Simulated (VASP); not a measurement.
# Sn (Fd-3m) in VASP: single point with LDA

Aim: the single point of Sn with LDA.

Everything below comes from runs of VASP 6.6.1. Logs are shortened: lines on timing, memory, paths and dates and some standing lists are left out, and cuts for length are marked.

## Step 1: The cell of the first run

It takes space group Fd-3m (No. 227, cubic). Conventional cell: a = 6.467 Å, b = 6.467 Å, c = 6.467 Å, α = 90.00°, β = 90.00°, γ = 90.00°. Within 3.7 Å of Sn (site symmetry -43m) lie 4 Sn at 2.80 Å.

This isn't the form of Sn at room conditions, which is tetragonal (white tin).

## Step 2: Single point, LDA

File INCAR:

```
SYSTEM = Sn
PREC     = Accurate       ! precision mode
ENCUT    = 500            ! plane-wave cutoff, eV
EDIFF    = 1E-6           ! SCF threshold, eV
ISMEAR   = 0              ! smearing method
SIGMA    = 0.2            ! smearing width, eV
LREAL    = .False.        ! projectors in reciprocal space
LASPH    = .True.         ! aspherical terms in the spheres
NELM     = 120            ! most SCF steps
ALGO     = Normal         ! electronic algorithm
ISIF     = 2              ! what is computed and relaxed
LWAVE    = .False.        ! write WAVECAR
LCHARG   = .False.        ! write CHGCAR
NBANDS   = 21             ! bands
GGA_COMPAT= .False.
```

File KPOINTS:

```
regular mesh
0
Gamma
  9 9 9
  0 0 0
```

File POSCAR:

```
Sn
1.0
    0.0000000000      3.2333430000      3.2333430000
    3.2333430000      0.0000000000      3.2333430000
    3.2333430000      3.2333430000      0.0000000000
Sn
2
Direct
    0.0000000000      0.0000000000      0.0000000000
    0.2500000000      0.2500000000      0.2500000000
```

Potentials or basis: VASP PAW LDA potentials, release 64 (Sn_d).

On the command line:

```console
cat potpaw_LDA.64/Sn_d/POTCAR > POTCAR
mpirun -np 1 vasp_std > vasp.out
```

OUTCAR:

```text
SYSTEM = Sn
   PREC = Accurate
   ENCUT = 500
   EDIFF = 1E-6
   ISMEAR = 0
   LREAL = .False.
   LASPH = .True.
   NELM = 120
   ISIF = 2

 ion  position               nearest neighbor table
   1  0.000  0.000  0.000-   2 2.80   2 2.80   2 2.80   2 2.80
   2  0.250  0.250  0.250-   1 2.80   1 2.80   1 2.80   1 2.80

  LATTYP: Found a face centered cubic cell.
 ALAT       =     6.4666860000

  Lattice vectors:

 A1 = (   0.0000000000,   3.2333430000,   3.2333430000)
 A2 = (   3.2333430000,   0.0000000000,   3.2333430000)
 A3 = (   3.2333430000,   3.2333430000,   0.0000000000)

Analysis of symmetry for initial positions (statically):
=====================================================================
 Subroutine PRICEL returns:
 Original cell was already a primitive cell.

 Routine SETGRP: Setting up the symmetry group for a
 face centered cubic supercell.

 Subroutine GETGRP returns: Found 48 space group operations
 (whereof 24 operations were pure point group operations)
 out of a pool of 48 trial point group operations.

The static configuration has the point symmetry T_d .
 The point group associated with its full space group is O_h .

Analysis of symmetry for dynamics (positions and initial velocities):
=====================================================================
 Subroutine PRICEL returns:
 Original cell was already a primitive cell.

 Routine SETGRP: Setting up the symmetry group for a
 face centered cubic supercell.

 Subroutine GETGRP returns: Found 48 space group operations
 (whereof 24 operations were pure point group operations)
 out of a pool of 48 trial point group operations.

The dynamic configuration has the point symmetry T_d .
 The point group associated with its full space group is O_h .

 Subroutine INISYM returns: Found 48 space group operations
 (whereof 24 operations are pure point group operations),
 and found     1 'primitive' translations

----------------------------------------------------------------------------------------

                                     Primitive cell

  volume of cell :      67.6060

  direct lattice vectors                    reciprocal lattice vectors
     0.000000000  3.233343000  3.233343000    -0.154638713  0.154638713  0.154638713
     3.233343000  0.000000000  3.233343000     0.154638713 -0.154638713  0.154638713
     3.233343000  3.233343000  0.000000000     0.154638713  0.154638713 -0.154638713

  length of vectors
     4.572637522  4.572637522  4.572637522     0.267842108  0.267842108  0.267842108

  position of ions in fractional coordinates (direct lattice)
     0.000000000  0.000000000  0.000000000
     0.250000000  0.250000000  0.250000000

  ion indices of the primitive-cell ions
   primitive index   ion index
                 1           1
                 2           2

----------------------------------------------------------------------------------------

 KPOINTS: regular mesh

Automatic generation of k-mesh.
 Grid dimensions read from file:
 generate k-points for:    9    9    9

 Generating k-lattice:

  Cartesian coordinates                     Fractional coordinates (reciprocal lattice)
    -0.017182079  0.017182079  0.017182079     0.111111111  0.000000000  0.000000000
     0.017182079 -0.017182079  0.017182079     0.000000000  0.111111111  0.000000000
     0.017182079  0.017182079 -0.017182079     0.000000000  0.000000000  0.111111111

  Length of vectors
     0.029760234  0.029760234  0.029760234

  Shift w.r.t. Gamma in fractional coordinates (k-lattice)
     0.000000000  0.000000000  0.000000000

 Subroutine IBZKPT returns following result:
 ===========================================

 Found     35 irreducible k-points:

 Following reciprocal coordinates:
            Coordinates               Weight
  0.000000  0.000000  0.000000      1.000000
  0.111111  0.000000  0.000000      8.000000
  0.222222  0.000000  0.000000      8.000000
  0.333333  0.000000  0.000000      8.000000
  0.444444  0.000000  0.000000      8.000000
  0.111111  0.111111  0.000000      6.000000
[... 16 lines left out ...]
 -0.333333  0.333333  0.000000     12.000000
  0.444444  0.444444  0.000000      6.000000
 [... further k-points ...]
   k-points           NKPTS =     35   k-points in BZ     NKDIM =     35   number of bands    NBANDS=     21
   number of dos      NEDOS =    301   number of ions     NIONS =      2
   total plane-waves  NPLWV =  46656
   dimension x,y,z NGX =    36 NGY =   36 NGZ =   36
   dimension x,y,z NGXF=    72 NGYF=   72 NGZF=   72
   ions per type =               2
   NGX,Y,Z   is equivalent  to a cutoff of  13.09, 13.09, 13.09 a.u.
   NGXF,Y,Z  is equivalent  to a cutoff of  26.18, 26.18, 26.18 a.u.
 SYSTEM =  Sn
   PREC   = accura    normal or accurate (medium, high low for compatibility)
   ISTART =      0    job   : 0-new  1-cont  2-samecut
   ICHARG =      2    charge: 1-file 2-atom 10-const
   ISPIN  =      1    spin polarized calculation?
   LNONCOLLINEAR =      F non collinear calculations
   LSORBIT =      F    spin-orbit coupling
   LASPH  =      T    aspherical Exc in radial PAW
   ENCUT  =  500.0 eV  36.75 Ry    6.06 a.u.   8.34  8.34  8.34*2*pi/ulx,y,z
   NELM   =    120;   NELMIN=  2; NELMDL= -5     # of ELM steps
   EDIFF  = 0.1E-05   stopping-criterion for ELM
   LREAL  =      F    real-space projection
   EDIFFG = 0.1E-04   stopping-criterion for IOM
   NSW    =      0    number of steps for IOM
   IBRION =     -1    ionic relax: 0-MD 1-quasi-New 2-CG
   NFREE  =      0    steps in history (QN), initial steepest desc. (CG)
   ISIF   =      2    stress and relaxation
   ISYM   =      2    0-nonsym 1-usesym 2-fastsym
   POTIM  = 0.5000    time-step for ionic-motion
   TEBEG  =    0.0;   TEEND  =   0.0 temperature during run
   PSTRESS=    0.0 pullay stress
   NELECT =      28.0000    total number of electrons
   NUPDOWN=      -1.0000    fix difference up-down
   EMIN   =  10.00;   EMAX   =-10.00  energy-range for DOS
   EFERMI =   0.00;   METHOD = LEGACY
   ISMEAR =     0;   SIGMA  =   0.20  broadening in eV -4-tet -1-fermi 0-gaus
   EFERMI_NEDOS =   21; number of points for ismear=-14 and -15
   IALGO  =     38    algorithm
   IMIX   =      4    mixing-type and parameters
     AMIX     =   0.40;   BMIX     =  1.00
     AMIX_MAG =   1.60;   BMIX_MAG =  1.00
  volume/ion in A,a.u.               =      33.80       228.11
  Fermi-wavevector in a.u.,A,eV,Ry     =   1.220298  2.306028 20.260790  1.489126
  Thomas-Fermi vector in A             =   2.355520
   LORBIT       =      0    0 simple, 1 ext, 2 COOP (PROOUT), +10 PAW based schemes
   GGA     = CA    functional components
   LHFCALC =     F    Hartree Fock is set to
   AEXX    =    0.0000 exact exchange contribution
   IVDW    =     0    specifies the selected vdW correction
   LEPSILON=     F    determine dielectric tensor
   LRPA    =     F    only Hartree local field effects (RPA)
 non-spin polarized calculation
 Gauss-broadening in eV      SIGMA  =   0.20
  energy-cutoff  :      500.00
  volume of cell :       67.61
 maximum number of plane-waves:      1759
 NGX is ok and might be reduce to    36

 number of electron      28.0000008 magnetization

 Free energy of the ion-electron system (eV)
  ---------------------------------------------------
  ext. energy  EPLUGINS =         0.00000000
  ---------------------------------------------------
  free energy    TOTEN  =        -8.94008436 eV

  energy without entropy =       -8.93492869  energy(sigma->0) =       -8.93750652

 E-fermi :   5.4488     XC(G=0):  -9.2401

 val. band max:        5.4192911449   @ k =   0.4444   0.0000   0.0000
 cond. band min:       5.5657574113   @ k =   0.0000   0.0000   0.0000
 fundamental gap:      0.1464662664
 Fermi energy:         5.4488090479

 k-point     1 :       0.0000    0.0000    0.0000
  band No.  band energies     occupation
      1     -16.1554      2.00000
      2     -16.1554      2.00000
      3     -16.1554      2.00000
      4     -16.0923      2.00000
      5     -16.0923      2.00000
      6     -15.7713      2.00000
[... 13 lines left out ...]
     20      13.5459      0.00000
     21      13.5459      0.00000

 k-point     2 :       0.1111    0.0000    0.0000
  band No.  band energies     occupation
      1     -16.1647      2.00000
      2     -16.1647      2.00000
      3     -16.1523      2.00000
      4     -16.0793      2.00000
      5     -16.0793      2.00000
      6     -15.7905      2.00000
[... 13 lines left out ...]
     20      12.6829      0.00000
     21      12.6829      0.00000

 k-point     3 :       0.2222    0.0000    0.0000
  band No.  band energies     occupation
      1     -16.1790      2.00000
      2     -16.1790      2.00000
      3     -16.1443      2.00000
      4     -16.0563      2.00000
      5     -16.0563      2.00000
      6     -15.8117      2.00000
[... 13 lines left out ...]
     20      12.3423      0.00000
     21      12.3423      0.00000

 k-point     4 :       0.3333    0.0000    0.0000
  band No.  band energies     occupation
      1     -16.1885      2.00000
      2     -16.1885      2.00000
      3     -16.1349      2.00000
      4     -16.0385      2.00000
      5     -16.0385      2.00000
      6     -15.8257      2.00000
[... 13 lines left out ...]
     20      12.8385      0.00000
     21      12.8385      0.00000

 k-point     5 :       0.4444    0.0000    0.0000
  band No.  band energies     occupation
      1     -16.1925      2.00000
      2     -16.1925      2.00000
      3     -16.1285      2.00000
      4     -16.0303      2.00000
      5     -16.0303      2.00000
      6     -15.8315      2.00000
[... 13 lines left out ...]
     20      13.9371      0.00000
     21      13.9371      0.00000
[... 382 lines left out ...]
     20      14.8324      0.00000
     21      15.3185      0.00000

 k-point    22 :      -0.4444    0.3333    0.0000
  band No.  band energies     occupation
      1     -16.2282      2.00000
      2     -16.2078      2.00000
      3     -16.0755      2.00000
      4     -15.9836      2.00000
      5     -15.9575      2.00000
      6     -15.9180      2.00000
[... 13 lines left out ...]
     20      14.0885      0.00000
     21      15.7760      0.00000

 k-point    23 :      -0.3333    0.3333    0.0000
  band No.  band energies     occupation
      1     -16.2329      2.00000
      2     -16.2088      2.00000
      3     -16.0679      2.00000
      4     -15.9632      2.00000
      5     -15.9544      2.00000
      6     -15.9333      2.00000
[... 13 lines left out ...]
     20      12.8805      0.00000
     21      16.1009      0.00000

 k-point    24 :       0.4444    0.4444    0.0000
  band No.  band energies     occupation
      1     -16.2072      2.00000
      2     -16.2072      2.00000
      3     -16.0973      2.00000
      4     -16.0358      2.00000
      5     -15.9531      2.00000
      6     -15.8955      2.00000
[... 13 lines left out ...]
     20      15.3185      0.00000
     21      15.7579      0.00000

 [... further k-points ...]

------------------------ aborting loop because EDIFF is reached ----------------------------------------

  FORCE on cell =-STRESS in cart. coord.  units (eV):
  Direction    XX          YY          ZZ          XY          YZ          ZX
  --------------------------------------------------------------------------------------
  -------------------------------------------------------------------------------------
  Total        0.0892892      0.0892892      0.0892892      0.0000000      0.0000000     -0.0000000
  in kB        2.1160408      2.1160408      2.1160408      0.0000000      0.0000000     -0.0000000
  external PRESSURE =       2.1160408 kB  Pullay stress =       0.0000000 kB

 VOLUME and BASIS-vectors are now :
 -----------------------------------------------------------------------------
  energy-cutoff  :      500.00
  volume of cell :       67.61
      direct lattice vectors                 reciprocal lattice vectors
     0.000000000  3.233343000  3.233343000    -0.154638713  0.154638713  0.154638713
     3.233343000  0.000000000  3.233343000     0.154638713 -0.154638713  0.154638713
     3.233343000  3.233343000  0.000000000     0.154638713  0.154638713 -0.154638713

 POSITION                                       TOTAL-FORCE (eV/Angst)
 -----------------------------------------------------------------------------------
      0.00000      0.00000      0.00000        -0.000000     -0.000000     -0.000000
      1.61667      1.61667      1.61667         0.000000      0.000000      0.000000
 -----------------------------------------------------------------------------------
    total drift:                                0.000000      0.000000      0.000000

  FREE ENERGIE OF THE ION-ELECTRON SYSTEM (eV)
  ---------------------------------------------------
  free  energy   TOTEN  =        -8.9400843572 eV

  energy  without entropy=       -8.9349286869  energy(sigma->0) =       -8.93750652
```

Run time: 28 s. Hardware: 1 thread of Intel Xeon 8481C, shared host; peak memory 0.19 GiB.

What came out:

```yaml
Free_energy: -8.9401 eV
Pressure: 0.2 GPa
Band_gap_on_the_k_mesh: zero (bands 14 and 15 overlap by 0.15 eV)
```

Caveat: spin-orbit coupling is left out, which moves the levels of the heavy elements.

The gap in the log of VASP goes by the Fermi energy; the results here count the filled bands.